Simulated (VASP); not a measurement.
# Zr (P6_3/mmc) in VASP: notebook, part 2 of 2

VASP 6.6.1. Earlier steps stand in the parts before.

### Step 4. Single point, BLYP (25.17 Å³/atom)

This run uses another cell than the first one, of 25.17 Å³/atom.

Input file INCAR:

```
  PREC = Accurate
  ENCUT = 520
  EDIFF = 1E-7
  ISMEAR = -1
  SIGMA = 0.1
  LREAL = F
  LASPH = T
  NELM = 100
  ALGO = Normal
  ISIF = 2
  LWAVE = F
  LCHARG = F
  GGA = B5
  ALDAX = 1.0
  AGGAX = 1.0
  AGGAC = 1.0
  ALDAC = 0.0
  NBANDS = 32
```

Input file KPOINTS:

```
regular mesh
0
Gamma
  13 13 4
```

Input file POSCAR:

```
Zr
1.0
    3.2944846245      0.0000000000      0.0000000000
   -1.6472423123      2.8531073772      0.0000000000
    0.0000000000      0.0000000000     10.7112744826
Zr
4
Direct
    0.0000000000      1.0000000000      0.0000000000
    0.0000000000      1.0000000000      0.5000000000
    0.3333333333      0.6666666667      0.2500000000
    0.6666666667      0.3333333333      0.7500000000
```

Potentials or basis: VASP PAW PBE potentials, release 64 (Zr_sv).

On the command line:

```
> cat potpaw_PBE.64/Zr_sv/POTCAR > POTCAR
> mpirun -np 1 vasp_std > vasp.out
```

OUTCAR:

```text
PREC = Accurate
   ENCUT = 520
   EDIFF = 1E-7
   ISMEAR = -1
   LREAL = F
   LASPH = T
   NELM = 100
   ISIF = 2
   GGA = B5

 ion  position               nearest neighbor table
   1  0.000  0.000  0.000-   3 3.28   4 3.28   4 3.28   3 3.28   4 3.28   3 3.28
   2  0.000  0.000  0.500-   3 3.28   4 3.28   4 3.28   3 3.28   4 3.28   3 3.28
   3  0.333  0.667  0.250-   1 3.28   2 3.28   1 3.28   2 3.28   1 3.28   2 3.28
   4  0.667  0.333  0.750-   1 3.28   2 3.28   1 3.28   2 3.28   1 3.28   2 3.28

  LATTYP: Found a hexagonal cell.
 ALAT       =     3.2944846245
 C/A-ratio  =     3.2512746919

  Lattice vectors:

 A1 = (   3.2944846245,   0.0000000000,   0.0000000000)
 A2 = (  -1.6472423123,   2.8531073772,   0.0000000000)
 A3 = (   0.0000000000,   0.0000000000,  10.7112744826)

Analysis of symmetry for initial positions (statically):
=====================================================================
 Subroutine PRICEL returns:
 Original cell was already a primitive cell.

 Routine SETGRP: Setting up the symmetry group for a
 hexagonal supercell.

 Subroutine GETGRP returns: Found 24 space group operations
 (whereof 12 operations were pure point group operations)
 out of a pool of 24 trial point group operations.

The static configuration has the point symmetry D_3d.
 The point group associated with its full space group is D_6h.

Analysis of symmetry for dynamics (positions and initial velocities):
=====================================================================
 Subroutine PRICEL returns:
 Original cell was already a primitive cell.

 Routine SETGRP: Setting up the symmetry group for a
 hexagonal supercell.

 Subroutine GETGRP returns: Found 24 space group operations
 (whereof 12 operations were pure point group operations)
 out of a pool of 24 trial point group operations.

The dynamic configuration has the point symmetry D_3d.
 The point group associated with its full space group is D_6h.

 Subroutine INISYM returns: Found 24 space group operations
 (whereof 12 operations are pure point group operations),
 and found     1 'primitive' translations

----------------------------------------------------------------------------------------

                                     Primitive cell

  volume of cell :     100.6808

  direct lattice vectors                    reciprocal lattice vectors
     3.294484624  0.000000000  0.000000000     0.303537613  0.175247523  0.000000000
    -1.647242312  2.853107377  0.000000000     0.000000000  0.350495046  0.000000000
     0.000000000  0.000000000 10.711274483     0.000000000  0.000000000  0.093359572

  length of vectors
     3.294484624  3.294484625 10.711274483     0.350495046  0.350495046  0.093359572

  position of ions in fractional coordinates (direct lattice)
     0.000000000  0.000000000  0.000000000
     0.000000000  0.000000000  0.500000000
     0.333333333  0.666666667  0.250000000
     0.666666667  0.333333333  0.750000000

  ion indices of the primitive-cell ions
   primitive index   ion index
                 1           1
                 2           2
                 3           3
                 4           4

----------------------------------------------------------------------------------------
[... 22 lines left out ...]

 Found     63 irreducible k-points:

 Following reciprocal coordinates:
            Coordinates               Weight
  0.000000  0.000000  0.000000      1.000000
  0.076923  0.000000  0.000000      6.000000
  0.153846  0.000000  0.000000      6.000000
  0.230769  0.000000  0.000000      6.000000
  0.307692  0.000000  0.000000      6.000000
  0.384615 -0.000000  0.000000      6.000000
[... 16 lines left out ...]
  0.076923  0.000000  0.250000     12.000000
  0.153846  0.000000  0.250000     12.000000
 [... further k-points ...]
   k-points           NKPTS =     63   k-points in BZ     NKDIM =     63   number of bands    NBANDS=     32
   number of dos      NEDOS =    301   number of ions     NIONS =      4
   total plane-waves  NPLWV =  62720
   dimension x,y,z NGX =    28 NGY =   28 NGZ =   80
   dimension x,y,z NGXF=    56 NGYF=   56 NGZF=  160
   ions per type =               4
   NGX,Y,Z   is equivalent  to a cutoff of  14.13, 14.13, 12.42 a.u.
   NGXF,Y,Z  is equivalent  to a cutoff of  28.26, 28.26, 24.83 a.u.
 SYSTEM =  unknown system
   PREC   = accura    normal or accurate (medium, high low for compatibility)
   ISTART =      0    job   : 0-new  1-cont  2-samecut
   ICHARG =      2    charge: 1-file 2-atom 10-const
   ISPIN  =      1    spin polarized calculation?
   LNONCOLLINEAR =      F non collinear calculations
   LSORBIT =      F    spin-orbit coupling
   LASPH  =      T    aspherical Exc in radial PAW
   ENCUT  =  520.0 eV  38.22 Ry    6.18 a.u.   6.13  6.13 19.92*2*pi/ulx,y,z
   NELM   =    100;   NELMIN=  2; NELMDL= -5     # of ELM steps
   EDIFF  = 0.1E-06   stopping-criterion for ELM
   LREAL  =      F    real-space projection
   EDIFFG = 0.1E-05   stopping-criterion for IOM
   NSW    =      0    number of steps for IOM
   IBRION =     -1    ionic relax: 0-MD 1-quasi-New 2-CG
   NFREE  =      0    steps in history (QN), initial steepest desc. (CG)
   ISIF   =      2    stress and relaxation
   ISYM   =      2    0-nonsym 1-usesym 2-fastsym
   POTIM  = 0.5000    time-step for ionic-motion
   TEBEG  =    0.0;   TEEND  =   0.0 temperature during run
   PSTRESS=    0.0 pullay stress
   NELECT =      48.0000    total number of electrons
   NUPDOWN=      -1.0000    fix difference up-down
   EMIN   =  10.00;   EMAX   =-10.00  energy-range for DOS
   EFERMI =   0.00;   METHOD = LEGACY
   ISMEAR =    -1;   SIGMA  =   0.10  broadening in eV -4-tet -1-fermi 0-gaus
   EFERMI_NEDOS =   21; number of points for ismear=-14 and -15
   IALGO  =     38    algorithm
   IMIX   =      4    mixing-type and parameters
     AMIX     =   0.40;   BMIX     =  1.00
     AMIX_MAG =   1.60;   BMIX_MAG =  1.00
  volume/ion in A,a.u.               =      25.17       169.86
  Fermi-wavevector in a.u.,A,eV,Ry     =   1.278909  2.416788 22.253803  1.635608
  Thomas-Fermi vector in A             =   2.411425
   LORBIT       =      0    0 simple, 1 ext, 2 COOP (PROOUT), +10 PAW based schemes
   GGA     = B5    functional components
   LHFCALC =     F    Hartree Fock is set to
   AEXX    =    0.0000 exact exchange contribution
   IVDW    =     0    specifies the selected vdW correction
   LEPSILON=     F    determine dielectric tensor
   LRPA    =     F    only Hartree local field effects (RPA)
 non-spin polarized calculation
  energy-cutoff  :      520.00
  volume of cell :      100.68
 maximum number of plane-waves:      2736
 NGX is ok and might be reduce to    28

 number of electron      47.9999999 magnetization

 Free energy of the ion-electron system (eV)
  ---------------------------------------------------
  ext. energy  EPLUGINS =         0.00000000
  ---------------------------------------------------
  free energy    TOTEN  =       -29.20728534 eV

  energy without entropy =      -28.97741128  energy(sigma->0) =      -29.09234831

 E-fermi :   8.5681     XC(G=0): -10.1708

 val. band max:        8.5658017750   @ k =   0.1538   0.1538   0.2500
 cond. band min:       8.5704382824   @ k =   0.3846   0.0769   0.0000
 fundamental gap:      0.0046365074
 Fermi energy:         8.5681256150

 k-point     1 :       0.0000    0.0000    0.0000
  band No.  band energies     occupation
      1     -40.2536      2.00000
      2     -40.2099      2.00000
      3     -40.1930      2.00000
      4     -40.1487      2.00000
      5     -18.7195      2.00000
      6     -18.3646      2.00000
[... 829 lines left out ...]
     31      10.0688      0.00000
     32      10.1950      0.00000

 [... further k-points ...]

------------------------ aborting loop because EDIFF is reached ----------------------------------------

  FORCE on cell =-STRESS in cart. coord.  units (eV):
  Direction    XX          YY          ZZ          XY          YZ          ZX
  --------------------------------------------------------------------------------------
  -------------------------------------------------------------------------------------
  Total       -1.8074953     -1.8074953     -1.9799568      0.0000000      0.0000000      0.0000000
  in kB      -28.7634524    -28.7634524    -31.5079060      0.0000000      0.0000000      0.0000000
  external PRESSURE =     -29.6782703 kB  Pullay stress =       0.0000000 kB

 VOLUME and BASIS-vectors are now :
 -----------------------------------------------------------------------------
  energy-cutoff  :      520.00
  volume of cell :      100.68
      direct lattice vectors                 reciprocal lattice vectors
     3.294484624  0.000000000  0.000000000     0.303537613  0.175247523  0.000000000
    -1.647242312  2.853107377  0.000000000     0.000000000  0.350495046  0.000000000
     0.000000000  0.000000000 10.711274483     0.000000000  0.000000000  0.093359572

 POSITION                                       TOTAL-FORCE (eV/Angst)
 -----------------------------------------------------------------------------------
      0.00000      0.00000      0.00000         0.000000      0.000000      0.000000
      0.00000      0.00000      5.35564         0.000000      0.000000      0.000000
     -0.00000      1.90207      2.67782        -0.000000      0.000000     -0.000000
      1.64724      0.95104      8.03346         0.000000     -0.000000      0.000000
 -----------------------------------------------------------------------------------
    total drift:                                0.000000     -0.000000      0.000000

  FREE ENERGIE OF THE ION-ELECTRON SYSTEM (eV)
  ---------------------------------------------------
  free  energy   TOTEN  =       -29.2072853426 eV

  energy  without entropy=      -28.9774112765  energy(sigma->0) =      -29.09234831
```

stdout:

```text
POSCAR found type information on POSCAR Zr
 POSCAR found :  1 types and       4 ions
 scaLAPACK will be used
 -----------------------------------------------------------------------------
|                                                                             |
|                                                                             |
|     You enforced a specific xc type in the INCAR file but a different       |
|     I HOPE YOU KNOW WHAT YOU ARE DOING!                                     |
|                                                                             |
 -----------------------------------------------------------------------------

 LDA part: xc-table for (Slater(with rela. corr.)+VWN5), standard interpolation
 POSCAR, INCAR and KPOINTS ok, starting setup
 FFT: planning ... GRIDC
 FFT: planning ... GRID_SOFT
 FFT: planning ... GRID
 WAVECAR not read
 entering main loop
```

Run time: 4 min. Hardware: 1 thread of Oxide Virtual Turin-like, shared host; peak memory 0.28 GiB.

Results:

* Free energy: -29.2073 eV
* Pressure: -3.0 GPa
* Band gap on the k mesh: zero (bands 24 and 25 overlap by 1.24 eV)

Stress tensor (GPa, compression positive):
```
-2.88  0.00  0.00
 0.00 -2.88  0.00
 0.00  0.00 -3.15
```

Caveat: the PAW data sets were made with another functional, which shifts forces and pressure a little.

### Step 5. Overview

```csv
cell,gap on the mesh (eV),pressure (GPa)
"a = 3.208, b = 3.208, c = 10.429 Å, angles 90.0, 90.0, 120.0°, 4 atoms",none,3.9
"a = 3.252, b = 3.252, c = 10.572 Å, angles 90.0, 90.0, 120.0°, 4 atoms",none,0.2
"a = 3.294, b = 3.294, c = 10.711 Å, angles 90.0, 90.0, 120.0°, 4 atoms",none,-3.0
```

Alike in all rows: task single point; level BLYP; potentials or basis VASP PAW PBE potentials, release 64 (Zr_sv); no spin polarisation; k mesh 13 × 13 × 4; cutoff (eV) 520; smearing fermi-dirac 0.1 eV.

Caveats: the PAW data sets were made with another functional, which shifts forces and pressure a little; the cell stands under pressure (at least some runs).

Absolute energies hang on the potentials; compare differences alone.
